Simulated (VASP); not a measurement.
# BeAg (P1) in VASP: single point with PBE

Aim: the single point of BeAg with PBE.

Everything below comes from runs of VASP 6.6.1. Logs are shortened: lines on timing, memory, paths and dates and some standing lists are left out, and cuts for length are marked.

**1. The cell of the first run**

The typed cell holds 2 atoms: a = 2.606 Å, b = 2.708 Å, c = 4.523 Å, α = 88.07°, β = 85.47°, γ = 119.16°.

**2. Single point, PBE**

The input, INCAR:

```
PREC     = Accurate       # precision mode
ENCUT    = 600            # plane-wave cutoff, eV
EDIFF    = 1E-6           # SCF threshold, eV
ISMEAR   = -1             # smearing method
SIGMA    = 0.15           # smearing width, eV
LREAL    = F              # projectors in reciprocal space
LASPH    = T              # aspherical terms in the spheres
NELM     = 120            # most SCF steps
ALGO     = Normal         # electronic algorithm
ISIF     = 2              # what is computed and relaxed
LWAVE    = F              # write WAVECAR
LCHARG   = F              # write CHGCAR
GGA      = PE             # functional
NBANDS   = 14             # bands
GGA_COMPAT= F
```

The input, KPOINTS:

```
Automatic mesh
0
Gamma
  3 3 2
  0 0 0.5
```

The input, POSCAR:

```
BeAg
1.0
   -2.0297837420      1.2557492342     -1.0469798407
   -0.3494238231     -2.5120077865      0.9494881460
   -1.5437037125      1.5472266942      3.9597836087
Ag Be
1 1
Direct
    0.4031070000      0.8735080000      0.4714910000
    1.0878390000      1.7095270000      0.7723220000
```

Potentials or basis: VASP PAW PBE potentials, release 64 (Ag, Be).

Launch:

```
$ cat potpaw_PBE.64/Ag/POTCAR potpaw_PBE.64/Be/POTCAR > POTCAR
$ mpirun -np 1 vasp_std > vasp.out
```

OUTCAR:

```text
PREC = Accurate
   ENCUT = 600
   EDIFF = 1E-6
   ISMEAR = -1
   LREAL = F
   LASPH = T
   NELM = 120
   ISIF = 2
   GGA = PE

 ion  position               nearest neighbor table
   1  0.403  0.874  0.471-   2 1.47   2 2.52   2 2.61
   2  0.088  0.710  0.772-   1 1.47   1 2.52   1 2.61

 -----------------------------------------------------------------------------
|                                                                             |
|           W    W    AA    RRRRR   N    N  II  N    N   GGGG   !!!           |
|           W    W   A  A   R    R  NN   N  II  NN   N  G    G  !!!           |
|           W    W  A    A  R    R  N N  N  II  N N  N  G       !!!           |
|           W WW W  AAAAAA  RRRRR   N  N N  II  N  N N  G  GGG   !            |
|           WW  WW  A    A  R   R   N   NN  II  N   NN  G    G                |
|           W    W  A    A  R    R  N    N  II  N    N   GGGG   !!!           |
|                                                                             |
|     The distance between some ions is very small. Please check the          |
|     nearest-neighbor list in the OUTCAR file.                               |
|     I HOPE YOU KNOW WHAT YOU ARE DOING!                                     |
|                                                                             |
 -----------------------------------------------------------------------------

  LATTYP: Found a triclinic cell.
 ALAT       =     2.6922701979
 B/A-ratio  =     2.2489011266
 C/A-ratio  =     1.0058798774
 COS(alpha) =     0.0026038880
 COS(beta)  =     0.5341584082
 COS(gamma) =     0.5680162980

  Lattice vectors:

 A1 = (  -2.3792075651,  -1.2562585523,  -0.0974916947)
 A2 = (  -2.8652875946,  -1.5477360123,  -5.1042551441)
 A3 = (  -0.3494238231,  -2.5120077865,   0.9494881460)

Analysis of symmetry for initial positions (statically):
=====================================================================
 Subroutine PRICEL returns:
 Original cell was already a primitive cell.

 Routine SETGRP: Setting up the symmetry group for a
 triclinic supercell.

 Subroutine GETGRP returns: Found  1 space group operations
 (whereof  1 operations were pure point group operations)
 out of a pool of  2 trial point group operations.

The static configuration has the point symmetry C_1 .

Analysis of symmetry for dynamics (positions and initial velocities):
=====================================================================
 Subroutine PRICEL returns:
 Original cell was already a primitive cell.

 Routine SETGRP: Setting up the symmetry group for a
 triclinic supercell.

 Subroutine GETGRP returns: Found  1 space group operations
 (whereof  1 operations were pure point group operations)
 out of a pool of  2 trial point group operations.

The dynamic configuration has the point symmetry C_1 .

 Subroutine INISYM returns: Found  1 space group operations
 (whereof  1 operations are pure point group operations),
 and found     1 'primitive' translations

----------------------------------------------------------------------------------------

                                     Primitive cell

  volume of cell :      27.6951

  direct lattice vectors                    reciprocal lattice vectors
    -2.029783742  1.255749234 -1.046979841    -0.412205691 -0.002963904 -0.159538421
    -0.349423823 -2.512007786  0.949488146    -0.238035203 -0.348571721  0.043402282
    -1.543703712  1.547226694  3.959783609    -0.051911787  0.082797850  0.199949446

  length of vectors
     2.606356646  2.708100417  4.522921381     0.442012244  0.424319173  0.222553586

  position of ions in fractional coordinates (direct lattice)
     0.403107000  0.873508000  0.471491000
     0.087839000  0.709527000  0.772322000

  ion indices of the primitive-cell ions
   primitive index   ion index
                 1           1
                 2           2

----------------------------------------------------------------------------------------

 KPOINTS: Automatic mesh

Automatic generation of k-mesh.
 Grid dimensions read from file:
 generate k-points for:    3    3    2

 Generating k-lattice:

  Cartesian coordinates                     Fractional coordinates (reciprocal lattice)
    -0.137401897 -0.000987968 -0.053179474     0.333333333  0.000000000  0.000000000
    -0.079345068 -0.116190574  0.014467427    -0.000000000  0.333333333 -0.000000000
    -0.025955894  0.041398925  0.099974723     0.000000000  0.000000000  0.500000000

  Length of vectors
     0.147337415  0.141439724  0.111276793

  Shift w.r.t. Gamma in fractional coordinates (k-lattice)
     0.000000000  0.000000000  0.500000000

 Subroutine IBZKPT returns following result:
 ===========================================

 Found      9 irreducible k-points:

 Following reciprocal coordinates:
            Coordinates               Weight
  0.000000  0.000000  0.250000      2.000000
  0.333333  0.000000  0.250000      2.000000
 -0.333333 -0.000000  0.250000      2.000000
  0.000000  0.333333  0.250000      2.000000
  0.333333  0.333333  0.250000      2.000000
 -0.333333  0.333333  0.250000      2.000000
 -0.000000 -0.333333  0.250000      2.000000
  0.333333 -0.333333  0.250000      2.000000
 -0.333333 -0.333333  0.250000      2.000000
   k-points           NKPTS =      9   k-points in BZ     NKDIM =      9   number of bands    NBANDS=     14
   number of dos      NEDOS =    301   number of ions     NIONS =      2
   total plane-waves  NPLWV =  20736
   dimension x,y,z NGX =    24 NGY =   24 NGZ =   36
   dimension x,y,z NGXF=    48 NGYF=   48 NGZF=   72
   ions per type =               1   1
   NGX,Y,Z   is equivalent  to a cutoff of  15.31, 14.73, 13.23 a.u.
   NGXF,Y,Z  is equivalent  to a cutoff of  30.62, 29.47, 26.46 a.u.
 SYSTEM =  unknown system
   PREC   = accura    normal or accurate (medium, high low for compatibility)
   ISTART =      0    job   : 0-new  1-cont  2-samecut
   ICHARG =      2    charge: 1-file 2-atom 10-const
   ISPIN  =      1    spin polarized calculation?
   LNONCOLLINEAR =      F non collinear calculations
   LSORBIT =      F    spin-orbit coupling
   LASPH  =      T    aspherical Exc in radial PAW
   ENCUT  =  600.0 eV  44.10 Ry    6.64 a.u.   5.21  5.41  9.03*2*pi/ulx,y,z
   NELM   =    120;   NELMIN=  2; NELMDL= -5     # of ELM steps
   EDIFF  = 0.1E-05   stopping-criterion for ELM
   LREAL  =      F    real-space projection
   EDIFFG = 0.1E-04   stopping-criterion for IOM
   NSW    =      0    number of steps for IOM
   IBRION =     -1    ionic relax: 0-MD 1-quasi-New 2-CG
   NFREE  =      0    steps in history (QN), initial steepest desc. (CG)
   ISIF   =      2    stress and relaxation
   ISYM   =      2    0-nonsym 1-usesym 2-fastsym
   POTIM  = 0.5000    time-step for ionic-motion
   TEBEG  =    0.0;   TEEND  =   0.0 temperature during run
   PSTRESS=    0.0 pullay stress
   NELECT =      13.0000    total number of electrons
   NUPDOWN=      -1.0000    fix difference up-down
   EMIN   =  10.00;   EMAX   =-10.00  energy-range for DOS
   EFERMI =   0.00;   METHOD = LEGACY
   ISMEAR =    -1;   SIGMA  =   0.15  broadening in eV -4-tet -1-fermi 0-gaus
   EFERMI_NEDOS =   21; number of points for ismear=-14 and -15
   IALGO  =     38    algorithm
   IMIX   =      4    mixing-type and parameters
     AMIX     =   0.40;   BMIX     =  1.00
     AMIX_MAG =   1.60;   BMIX_MAG =  1.00
  volume/ion in A,a.u.               =      13.85        93.45
  Fermi-wavevector in a.u.,A,eV,Ry     =   1.272296  2.404291 22.024266  1.618738
  Thomas-Fermi vector in A             =   2.405182
   LORBIT       =      0    0 simple, 1 ext, 2 COOP (PROOUT), +10 PAW based schemes
   GGA     = PE    functional components
   LHFCALC =     F    Hartree Fock is set to
   AEXX    =    0.0000 exact exchange contribution
   IVDW    =     0    specifies the selected vdW correction
   LEPSILON=     F    determine dielectric tensor
   LRPA    =     F    only Hartree local field effects (RPA)
 non-spin polarized calculation
  energy-cutoff  :      600.00
  volume of cell :       27.70
 maximum number of plane-waves:       934
 NGX is ok and might be reduce to    24
   NGX = 11   NGY = 11   NGZ = 17

 number of electron      13.0000001 magnetization

 Free energy of the ion-electron system (eV)
  ---------------------------------------------------
  ext. energy  EPLUGINS =         0.00000000
  ---------------------------------------------------
  free energy    TOTEN  =         0.51048093 eV

  energy without entropy =        0.57688819  energy(sigma->0) =        0.54368456

 E-fermi :   7.6978     XC(G=0): -10.9575

 val. band max:        7.5008583850   @ k =   0.3333   0.0000   0.2500
 cond. band min:       8.1990045986   @ k =   0.3333   0.3333   0.2500
 fundamental gap:      0.6981462136
 Fermi energy:         7.6977942418

 k-point     1 :       0.0000    0.0000    0.2500
  band No.  band energies     occupation
      1      -2.6745      2.00000
      2      -1.0795      2.00000
      3      -0.4998      2.00000
      4      -0.0569      2.00000
      5       0.8513      2.00000
      6       0.9347      2.00000
      7       4.0445      2.00000
      8      10.6209      0.00000
      9      17.8898      0.00000
     10      18.4344      0.00000
     11      22.4688      0.00000
     12      23.5348      0.00000
     13      26.2978      0.00000
     14      28.2647      0.00000

 k-point     2 :       0.3333    0.0000    0.2500
  band No.  band energies     occupation
      1      -1.9834      2.00000
      2      -1.1869      2.00000
      3      -0.6694      2.00000
      4       0.1591      2.00000
      5       1.8395      2.00000
      6       2.3093      2.00000
      7       7.5009      1.57600
      8      12.1595      0.00000
      9      13.8471      0.00000
     10      15.4150      0.00000
[... 107 lines left out ...]
 k-point     9 :      -0.3333   -0.3333    0.2500
  band No.  band energies     occupation
      1      -1.5207      2.00000
      2      -1.3302      2.00000
      3      -0.5198      2.00000
      4       0.2050      2.00000
      5       0.3770      2.00000
      6       8.2344      0.05437
      7       8.4759      0.01111
      8      10.5062      0.00000
      9      12.5117      0.00000
     10      14.0627      0.00000
     11      15.1264      0.00000
     12      19.2971      0.00000
     13      20.5318      0.00000
     14      22.8260      0.00000

------------------------ aborting loop because EDIFF is reached ----------------------------------------

  FORCE on cell =-STRESS in cart. coord.  units (eV):
  Direction    XX          YY          ZZ          XY          YZ          ZX
  --------------------------------------------------------------------------------------
  -------------------------------------------------------------------------------------
  Total        3.1970334      5.0371760     28.9058510      0.8792181      9.3318692      5.2576092
  in kB      184.9501616    291.4034318   1672.2195493     50.8632579    539.8538203    304.1556156
  external PRESSURE =     716.1910476 kB  Pullay stress =       0.0000000 kB

 VOLUME and BASIS-vectors are now :
 -----------------------------------------------------------------------------
  energy-cutoff  :      600.00
  volume of cell :       27.70
      direct lattice vectors                 reciprocal lattice vectors
    -2.029783742  1.255749234 -1.046979841    -0.412205691 -0.002963904 -0.159538421
    -0.349423823 -2.512007786  0.949488146    -0.238035203 -0.348571721  0.043402282
    -1.543703712  1.547226694  3.959783609    -0.051911787  0.082797850  0.199949446

 POSITION                                       TOTAL-FORCE (eV/Angst)
 -----------------------------------------------------------------------------------
     -1.85129     -0.95855      2.27434        -3.011674     -7.662859    -21.402193
     -1.61846     -0.47708      3.63995         3.011674      7.662859     21.402193
 -----------------------------------------------------------------------------------
    total drift:                                0.000050      0.000030     -0.000021

  FREE ENERGIE OF THE ION-ELECTRON SYSTEM (eV)
  ---------------------------------------------------
  free  energy   TOTEN  =         0.5104809287 eV

  energy  without entropy=        0.5768881927  energy(sigma->0) =        0.54368456
```

Wall time 2.7 s (1 thread of Intel Xeon 6975P-C (Granite Rapids), shared host); peak memory 0.15 GiB.

What came out:

```yaml
Free_energy: 0.5105 eV
Pressure: 71.6 GPa
Largest_force: 22.931 eV/Å
```

Forces in eV/Å, atoms in the order of the input:
```
Ag   -3.012  -7.663 -21.402
Be    3.012   7.663  21.402
```

Levels at points of the mesh, in eV from the Fermi level:
| k point | band 4 | band 5 | band 6 | band 7 | band 8 | band 9 | band 10 | band 11 |
| --- | --- | --- | --- | --- | --- | --- | --- | --- |
| (0.00, 0.00, 0.25) | -7.75 | -6.85 | -6.76 | -3.65 | 2.92 | 10.19 | 10.74 | 14.77 |

Caveat: the k points lie up to 0.93 Å⁻¹ apart; forces of over 1 eV/Å act on the atoms, so gaps and moduli don't describe the material at rest.
